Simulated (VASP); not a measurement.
# GaP (R-3m) in VASP: notebook

Runs on GaP. Level: LDA. Tasks: single point.

All numbers are computed with VASP 6.6.1; they aren't measurements. Logs are shortened: lines on timing, memory, paths and dates and some standing lists are left out, and cuts for length are marked.

### Step 1. The cell of the first run

The structure is trigonal, space group R-3m (No. 166). The conventional cell has a = 3.861 Å, b = 3.861 Å, c = 19.232 Å, α = 90.00°, β = 90.00°, γ = 120.00°. Ga (site symmetry 3m) has 3 P at 2.39 Å and 1 Ga at 2.46 Å within 3.2 Å. Within 3.0 Å of P (site symmetry 3m) lie 1 P at 2.23 Å and 3 Ga at 2.39 Å.

### Step 2. Single point, LDA (20.69 Å³/atom)

INCAR reads:

```
PREC = Accurate
ENCUT = 520
EDIFF = 1E-7
ISMEAR = 0
SIGMA = 0.05
LREAL = False
LASPH = True
NELM = 100
ALGO = Normal
ISIF = 2
LWAVE = False
LCHARG = False
NBANDS = 26
```

KPOINTS reads:

```
regular mesh
0
Gamma
  9 9 9
```

POSCAR reads:

```
GaP
1.0
    1.9303997656      1.1145168243      6.4105215355
   -1.9303997656      1.1145168243      6.4105215355
    0.0000000000     -2.2290336487      6.4105215355
Ga P
2 2
Direct
    0.4359784395      0.4359784395      0.4359784395
    0.5640215605      0.5640215605      0.5640215605
    0.0580350955      0.0580350955      0.0580350955
    0.9419649045      0.9419649045      0.9419649045
```

Potentials or basis: VASP PAW LDA potentials, release 64 (Ga_d, P).

Run with:

```bash
$ cat potpaw_LDA.64/Ga_d/POTCAR potpaw_LDA.64/P/POTCAR > POTCAR
$ mpirun -np 1 vasp_std > vasp.out
```

OUTCAR:

```text
PREC = Accurate
   ENCUT = 520
   EDIFF = 1E-7
   ISMEAR = 0
   LREAL = False
   LASPH = True
   NELM = 100
   ISIF = 2

 ion  position               nearest neighbor table
   1  0.436  0.436  0.436-   3 2.39   3 2.39   3 2.39   2 2.46
   2  0.564  0.564  0.564-   4 2.39   4 2.39   4 2.39   1 2.46
   3  0.058  0.058  0.058-   4 2.23   1 2.39   1 2.39   1 2.39
   4  0.942  0.942  0.942-   3 2.23   2 2.39   2 2.39   2 2.39

  LATTYP: Found a trigonal (rhomboedric) cell.
 ALAT       =     6.7870006162
 COS(alpha) =     0.8382036460

  Lattice vectors:

 A1 = (   1.9303997656,   1.1145168243,   6.4105215355)
 A2 = (  -1.9303997656,   1.1145168243,   6.4105215355)
 A3 = (   0.0000000000,  -2.2290336487,   6.4105215355)

Analysis of symmetry for initial positions (statically):
=====================================================================
 Subroutine PRICEL returns:
 Original cell was already a primitive cell.

 Routine SETGRP: Setting up the symmetry group for a
 trigonal (rhombohedral) supercell.

 Subroutine GETGRP returns: Found 12 space group operations
 (whereof 12 operations were pure point group operations)
 out of a pool of 12 trial point group operations.

The static configuration has the point symmetry D_3d.

Analysis of symmetry for dynamics (positions and initial velocities):
=====================================================================
 Subroutine PRICEL returns:
 Original cell was already a primitive cell.

 Routine SETGRP: Setting up the symmetry group for a
 trigonal (rhombohedral) supercell.

 Subroutine GETGRP returns: Found 12 space group operations
 (whereof 12 operations were pure point group operations)
 out of a pool of 12 trial point group operations.

The dynamic configuration has the point symmetry D_3d.

 Subroutine INISYM returns: Found 12 space group operations
 (whereof 12 operations are pure point group operations),
 and found     1 'primitive' translations

----------------------------------------------------------------------------------------

                                     Primitive cell

  volume of cell :      82.7520

  direct lattice vectors                    reciprocal lattice vectors
     1.930399766  1.114516824  6.410521536     0.259013707  0.149541634  0.051997849
    -1.930399766  1.114516824  6.410521536    -0.259013707  0.149541634  0.051997849
     0.000000000 -2.229033649  6.410521536     0.000000000 -0.299083267  0.051997849

  length of vectors
     6.787000616  6.787000616  6.787000616     0.303569724  0.303569724  0.303569724

  position of ions in fractional coordinates (direct lattice)
     0.435978439  0.435978439  0.435978439
     0.564021561  0.564021561  0.564021561
     0.058035096  0.058035096  0.058035096
     0.941964904  0.941964904  0.941964904

  ion indices of the primitive-cell ions
   primitive index   ion index
                 1           1
                 2           2
                 3           3
                 4           4

----------------------------------------------------------------------------------------

 KPOINTS: regular mesh

Automatic generation of k-mesh.
 Grid dimensions read from file:
 generate k-points for:    9    9    9

 Generating k-lattice:

  Cartesian coordinates                     Fractional coordinates (reciprocal lattice)
     0.028779301  0.016615737  0.005777539     0.111111111  0.000000000  0.000000000
    -0.028779301  0.016615737  0.005777539     0.000000000  0.111111111  0.000000000
     0.000000000 -0.033231474  0.005777539     0.000000000  0.000000000  0.111111111

  Length of vectors
     0.033729969  0.033729969  0.033729969

  Shift w.r.t. Gamma in fractional coordinates (k-lattice)
     0.000000000  0.000000000  0.000000000

 Subroutine IBZKPT returns following result:
 ===========================================

 Found     85 irreducible k-points:

 Following reciprocal coordinates:
            Coordinates               Weight
  0.000000  0.000000  0.000000      1.000000
  0.111111  0.000000  0.000000      6.000000
[... 42 lines left out ...]

  energy without entropy =      -20.35575334  energy(sigma->0) =      -20.35575334

 E-fermi :   4.8372     XC(G=0): -10.0690

 val. band max:        4.5988753835   @ k =   0.0000   0.0000   0.0000
 cond. band min:       5.3862309631   @ k =  -0.4444  -0.4444   0.1111
 fundamental gap:      0.7873555797
 Fermi energy:         4.8371780893

 k-point     1 :       0.0000    0.0000    0.0000
  band No.  band energies     occupation
      1     -10.3340      2.00000
      2     -10.1956      2.00000
      3     -10.1956      2.00000
      4     -10.1788      2.00000
      5     -10.1788      2.00000
      6     -10.1255      2.00000
[... 18 lines left out ...]
     25       8.9701      0.00000
     26      12.4689      0.00000

 k-point     2 :       0.1111    0.0000    0.0000
  band No.  band energies     occupation
      1     -10.3310      2.00000
      2     -10.2097      2.00000
      3     -10.1943      2.00000
      4     -10.1860      2.00000
      5     -10.1734      2.00000
      6     -10.1279      2.00000
[... 18 lines left out ...]
     25       9.3966      0.00000
     26      12.7497      0.00000

 k-point     3 :       0.2222    0.0000    0.0000
  band No.  band energies     occupation
      1     -10.3240      2.00000
      2     -10.2421      2.00000
      3     -10.2020      2.00000
      4     -10.1920      2.00000
      5     -10.1597      2.00000
      6     -10.1343      2.00000
[... 18 lines left out ...]
     25      10.4622      0.00000
     26      11.8168      0.00000

 k-point     4 :       0.3333    0.0000    0.0000
  band No.  band energies     occupation
      1     -10.3168      2.00000
      2     -10.2748      2.00000
      3     -10.2168      2.00000
      4     -10.1904      2.00000
      5     -10.1441      2.00000
      6     -10.1418      2.00000
[... 18 lines left out ...]
     25      11.4103      0.00000
     26      11.6800      0.00000
[... 496 lines left out ...]
      1     -10.3036      2.00000
      2     -10.2778      2.00000
      3     -10.2420      2.00000
      4     -10.1872      2.00000
      5     -10.1631      2.00000
      6     -10.1201      2.00000
[... 18 lines left out ...]
     25      12.2442      0.00000
     26      13.0256      0.00000

 k-point    23 :      -0.3333    0.3333    0.0000
  band No.  band energies     occupation
      1     -10.2960      2.00000
      2     -10.2910      2.00000
      3     -10.2390      2.00000
      4     -10.1771      2.00000
      5     -10.1755      2.00000
      6     -10.1103      2.00000
[... 18 lines left out ...]
     25      12.0260      0.00000
     26      12.1661      0.00000

 k-point    24 :       0.4444    0.4444    0.0000
  band No.  band energies     occupation
      1     -10.3136      2.00000
      2     -10.2620      2.00000
      3     -10.2481      2.00000
      4     -10.1949      2.00000
      5     -10.1468      2.00000
      6     -10.1329      2.00000
[... 18 lines left out ...]
     25      13.2167      0.00000
     26      14.2322      0.00000

 [... further k-points ...]
[... 5 lines left out ...]
  --------------------------------------------------------------------------------------
  -------------------------------------------------------------------------------------
  Total       -1.8750818     -1.8750818     -2.2312176      0.0000000      0.0000000      0.0000000
  in kB      -36.3038171    -36.3038171    -43.1990317      0.0000000      0.0000000      0.0000000
  external PRESSURE =     -38.6022220 kB  Pullay stress =       0.0000000 kB

 VOLUME and BASIS-vectors are now :
 -----------------------------------------------------------------------------
  energy-cutoff  :      520.00
  volume of cell :       82.75
      direct lattice vectors                 reciprocal lattice vectors
     1.930399766  1.114516824  6.410521536     0.259013707  0.149541634  0.051997849
    -1.930399766  1.114516824  6.410521536    -0.259013707  0.149541634  0.051997849
     0.000000000 -2.229033649  6.410521536     0.000000000 -0.299083267  0.051997849

 POSITION                                       TOTAL-FORCE (eV/Angst)
 -----------------------------------------------------------------------------------
      0.00000     -0.00000      8.38455         0.000000      0.000000     -0.060761
      0.00000     -0.00000     10.84702         0.000000     -0.000000      0.060761
      0.00000     -0.00000      1.11611         0.000000      0.000000     -0.133477
      0.00000     -0.00000     18.11546         0.000000     -0.000000      0.133477
 -----------------------------------------------------------------------------------
    total drift:                                0.000000     -0.000000     -0.000000

  FREE ENERGIE OF THE ION-ELECTRON SYSTEM (eV)
  ---------------------------------------------------
  free  energy   TOTEN  =       -20.3557533449 eV

  energy  without entropy=      -20.3557533449  energy(sigma->0) =      -20.35575334
```

Run time: 5.1 min. Hardware: 1 thread of Intel Xeon Platinum 8259CL at 2.50GHz (Skylake/Cascade Lake), shared host; peak memory 0.37 GiB.

What came out:

| Property | Result |
| --- | --- |
| Free energy | -20.3558 eV |
| Pressure | -3.9 GPa |
| Largest force | 0.133 eV/Å |
| Band gap on the k mesh | 0.79 eV (least direct gap 1.07 eV) |

Forces in eV/Å, atoms in the order of the input:
```
Ga   0.000  0.000 -0.061
Ga   0.000  0.000  0.061
P    0.000  0.000 -0.133
P    0.000  0.000  0.133
```

Stress tensor (GPa, compression positive):
```
-3.63  0.00  0.00
 0.00 -3.63  0.00
 0.00  0.00 -4.32
```

Caveat: the cell stands under tension; semilocal functionals underestimate gaps, and a narrow one can read as zero.

### Step 3. Single point, LDA (21.21 Å³/atom)

This run uses another cell than the first one, of 21.21 Å³/atom.

INCAR reads:

```
SYSTEM = GaP
ALGO = Normal ; EDIFF = 1E-6
ENCUT = 520 ; ISIF = 2
ISMEAR = 0 ; LASPH = .TRUE.
LCHARG = .TRUE. ; LELF = .TRUE.
LREAL = .FALSE. ; LVHAR = .TRUE.
LWAVE = .FALSE. ; NBANDS = 26
NELM = 100 ; PREC = Accurate
SIGMA = 0.05
```

KPOINTS reads:

```
k-points
0
G
  9 9 9
  0 0 0
```

POSCAR reads:

```
GaP
1.0
    1.9863165431      1.1468003908      6.2080337237
   -1.9863165431      1.1468003908      6.2080337237
    0.0000000000     -2.2936007817      6.2080337237
Ga P
2 2
Direct
    0.4359784395      0.4359784395      0.4359784395
    0.5640215605      0.5640215605      0.5640215605
    0.0580350955      0.0580350955      0.0580350955
    0.9419649045      0.9419649045      0.9419649045
```

Potentials or basis: VASP PAW LDA potentials, release 64 (Ga_d, P).

Run with:

```bash
$ cat potpaw_LDA.64/Ga_d/POTCAR potpaw_LDA.64/P/POTCAR > POTCAR
$ mpirun -np 1 vasp_std > vasp.out
```

It took 5.3 min on 1 thread of Intel Xeon Platinum 8259CL at 2.50GHz (Skylake/Cascade Lake), shared host; peak memory 0.37 GiB.

It converged, with:

```
Free energy            : -20.1994 eV
Pressure               : -4.6 GPa
Largest force          : 0.551 eV/Å
Band gap on the k mesh : 0.52 eV (least direct gap 0.57 eV)
```

Forces on the atoms (eV/Å):
```
Ga   0.000  0.000 -0.467
Ga   0.000  0.000  0.467
P    0.000  0.000  0.551
P    0.000  0.000 -0.551
```

Stress tensor (GPa, compression positive):
```
-7.94  0.00  0.00
 0.00 -7.94  0.00
 0.00  0.00  2.17
```

Levels at points of the mesh, in eV from the valence-band top:
| k point | band 14 | band 15 | band 16 | band 17 | band 18 | band 19 | band 20 | band 21 | band 22 | band 23 |
| --- | --- | --- | --- | --- | --- | --- | --- | --- | --- | --- |
| (0.00, 0.00, 0.00) | -2.01 | -2.01 | -0.21 | 0.00 | 0.00 | 0.61 | 1.36 | 3.15 | 3.32 | 3.32 |

Caveat: the stress differs along the axes, from -8 to 2 GPa; semilocal functionals underestimate gaps, and a narrow one can read as zero.

### Step 4. Single point, LDA (21.21 Å³/atom)

This run uses another cell than the first one, of 21.21 Å³/atom.

INCAR reads:

```
SYSTEM = GaP
ALGO = Normal
EDIFF = 1E-7
ENCUT = 520
ISIF = 2
ISMEAR = 0
LASPH = .TRUE.
LCHARG = .TRUE.
LELF = .TRUE.
LREAL = .FALSE.
LVHAR = .TRUE.
LWAVE = .FALSE.
NBANDS = 26
NELM = 60
PREC = Accurate
SIGMA = 0.05
```

KPOINTS is that of step 3.

POSCAR reads:

```
GaP
1.0
    1.9075924172      1.1013489956      6.7310034306
   -1.9075924172      1.1013489956      6.7310034306
    0.0000000000     -2.2026979912      6.7310034306
Ga P
2 2
Direct
    0.4359784395      0.4359784395      0.4359784395
    0.5640215605      0.5640215605      0.5640215605
    0.0580350955      0.0580350955      0.0580350955
    0.9419649045      0.9419649045      0.9419649045
```

Run with:

```bash
$ cat potpaw_LDA.64/Ga_d/POTCAR potpaw_LDA.64/P/POTCAR > POTCAR
$ mpirun -np 1 vasp_std > vasp.out
```

Wall time 7.9 min (1 thread of Intel Xeon Platinum 8259CL at 2.50GHz (Skylake/Cascade Lake), shared host); peak memory 0.39 GiB.

Results (log left out):

* Free energy: -20.1718 eV
* Pressure: -5.4 GPa
* Largest force: 0.566 eV/Å
* Band gap on the k mesh: 0.50 eV (least direct gap 0.58 eV)

Forces on the atoms (eV/Å):
```
Ga   0.000  0.000  0.119
Ga   0.000  0.000 -0.119
P    0.000  0.000 -0.566
P    0.000  0.000  0.566
```

Stress tensor (GPa, compression positive):
```
 -1.92   0.00   0.00
  0.00  -1.92   0.00
  0.00   0.00 -12.25
```

Levels at points of the mesh, in eV from the valence-band top:
```
           k point  band 16  band 17  band 18  band 19  band 20  band 21
(0.00, 0.00, 0.00)    -0.42     0.00     0.00     0.58     1.50     2.67
```

Caveat: the stress differs along the axes, from -12 to -2 GPa; semilocal functionals underestimate gaps, and a narrow one can read as zero. A k mesh can miss the band edges.

### Step 5. Single point, LDA (21.21 Å³/atom)

This run uses another cell than the first one, of 21.21 Å³/atom.

INCAR reads:

```
PREC     = Accurate       # precision mode
ENCUT    = 520            # plane-wave cutoff, eV
EDIFF    = 1E-6           # SCF threshold, eV
ISMEAR   = 0              # smearing method
SIGMA    = 0.05           # smearing width, eV
LREAL    = F              # projectors in reciprocal space
LASPH    = T              # aspherical terms in the spheres
NELM     = 80             # most SCF steps
ALGO     = Normal         # electronic algorithm
ISIF     = 2              # what is computed and relaxed
LWAVE    = F              # write WAVECAR
LCHARG   = F              # write CHGCAR
GGA      = CA             # functional
NBANDS   = 26             # bands
```

KPOINTS reads:

```
Automatic mesh
0
Gamma
  9 9 9
```

POSCAR reads:

```
GaP
1.0
    1.9465622337      1.1238482296      6.4641942781
   -1.9465622337      1.1238482296      6.4641942781
    0.0000000000     -2.2476964593      6.4641942781
Ga P
2 2
Direct
    0.4359784395      0.4359784395      0.4359784395
    0.5640215605      0.5640215605      0.5640215605
    0.0580350955      0.0580350955      0.0580350955
    0.9419649045      0.9419649045      0.9419649045
```

Run with:

```bash
$ cat potpaw_LDA.64/Ga_d/POTCAR potpaw_LDA.64/P/POTCAR > POTCAR
$ mpirun -np 1 vasp_std > vasp.out
```

Run time: 7.1 min. Hardware: 1 thread of Intel Xeon Platinum 8259CL at 2.50GHz (Skylake/Cascade Lake), shared host; peak memory 0.39 GiB.

Results (log left out):

* Free energy: -20.2950 eV
* Pressure: -5.4 GPa
* Largest force: 0.174 eV/Å
* Band gap on the k mesh: 0.79 eV (least direct gap 1.00 eV)

Forces on the atoms (eV/Å):
```
Ga   0.000  0.000 -0.087
Ga   0.000  0.000  0.087
P    0.000  0.000 -0.174
P    0.000  0.000  0.174
```

Stress tensor (GPa, compression positive):
```
-5.09  0.00  0.00
 0.00 -5.09  0.00
 0.00  0.00 -6.01
```

Levels at points of the mesh, in eV from the valence-band top:
```csv
k point,band 16,band 17,band 18,band 19,band 20,band 21
"(0.00, 0.00, 0.00)",-0.26,0.00,0.00,1.04,1.24,2.64
```

Caveat: the cell stands under tension; semilocal functionals underestimate gaps, and a narrow one can read as zero. A k mesh can miss the band edges.

### Step 6. Single point, LDA (21.21 Å³/atom)

This run uses another cell than the first one, of 21.21 Å³/atom.

INCAR reads:

```
PREC = Accurate ; ENCUT = 520
EDIFF = 1E-6 ; ISMEAR = 0
SIGMA = 0.05 ; LREAL = False
LASPH = True ; NELM = 100
ALGO = Normal ; ISIF = 2
LWAVE = False ; LCHARG = False
NBANDS = 26
```

KPOINTS reads:

```
regular mesh
0
Gamma
  9 9 9
```

POSCAR reads:

```
GaP
1.0
    2.0268998921      1.1702311983      5.9619233425
   -2.0268998921      1.1702311983      5.9619233425
    0.0000000000     -2.3404623966      5.9619233425
Ga P
2 2
Direct
    0.4359784395      0.4359784395      0.4359784395
    0.5640215605      0.5640215605      0.5640215605
    0.0580350955      0.0580350955      0.0580350955
    0.9419649045      0.9419649045      0.9419649045
```

Potentials or basis: VASP PAW LDA potentials, release 64 (Ga_d, P).

Run with:

```bash
$ cat potpaw_LDA.64/Ga_d/POTCAR potpaw_LDA.64/P/POTCAR > POTCAR
$ mpirun -np 1 vasp_std > vasp.out
```

Run time: 3.9 min. Hardware: 1 thread of Intel Xeon Platinum 8259CL at 2.50GHz (Skylake/Cascade Lake), shared host; peak memory 0.35 GiB.

Results (log left out):

| Quantity | Value |
| --- | --- |
| Free energy | -19.8494 eV |
| Pressure | -2.6 GPa |
| Largest force | 1.687 eV/Å |
| Band gap on the k mesh | 0.07 eV (least direct gap 0.15 eV) |

Forces on the atoms (eV/Å):
```
Ga   0.000  0.000 -1.071
Ga   0.000  0.000  1.071
P    0.000  0.000  1.687
P    0.000  0.000 -1.687
```

Stress tensor (GPa, compression positive):
```
-10.21   0.00   0.00
  0.00 -10.21   0.00
  0.00   0.00  12.61
```

Levels at points of the mesh, in eV from the valence-band top:
```tsv
k point	band 15	band 16	band 17	band 18	band 19	band 20	band 21	band 22
(0.00, 0.00, 0.00)	-2.36	-0.31	0.00	0.00	0.24	1.14	3.01	3.01
```

Caveat: the stress differs along the axes, from -10 to 13 GPa; semilocal functionals underestimate gaps, and a narrow one can read as zero; forces of over 1 eV/Å act on the atoms, so gaps and moduli don't describe the material at rest.

### Step 7. Summary

| cell | gap on the mesh (eV) | pressure (GPa) | largest force (eV/Å) |
| --- | --- | --- | --- |
| a = 6.787 Å, angles 33.0°, 4 atoms | 0.79 | -3.9 | 0.13 |
| a = 6.618 Å, angles 34.9°, 4 atoms | 0.52 | -4.6 | 0.55 |
| a = 7.082 Å, angles 31.3°, 4 atoms | 0.50 | -5.4 | 0.57 |
| a = 6.844 Å, angles 33.0°, 4 atoms | 0.79 | -5.4 | 0.17 |
| a = 6.405 Å, angles 36.9°, 4 atoms | 0.07 | -2.6 | 1.69 |

Alike in all rows: task single point; level LDA; potentials or basis VASP PAW LDA potentials, release 64 (Ga_d, P); no spin polarisation; k mesh 9 × 9 × 9; cutoff (eV) 520; smearing gaussian 0.05 eV.

Caveats: semilocal functionals underestimate gaps, and a narrow one can read as zero; the cell stands under tension (at least some runs); the stress differs along the axes, from -8 to 2 GPa (at least some runs); the stress differs along the axes, from -12 to -2 GPa (at least some runs); the stress differs along the axes, from -10 to 13 GPa (at least some runs); forces of over 1 eV/Å act on the atoms, so gaps and moduli don't describe the material at rest (at least some runs).

Total energies depend on the potentials used, so only differences within one code and one set of settings carry meaning.
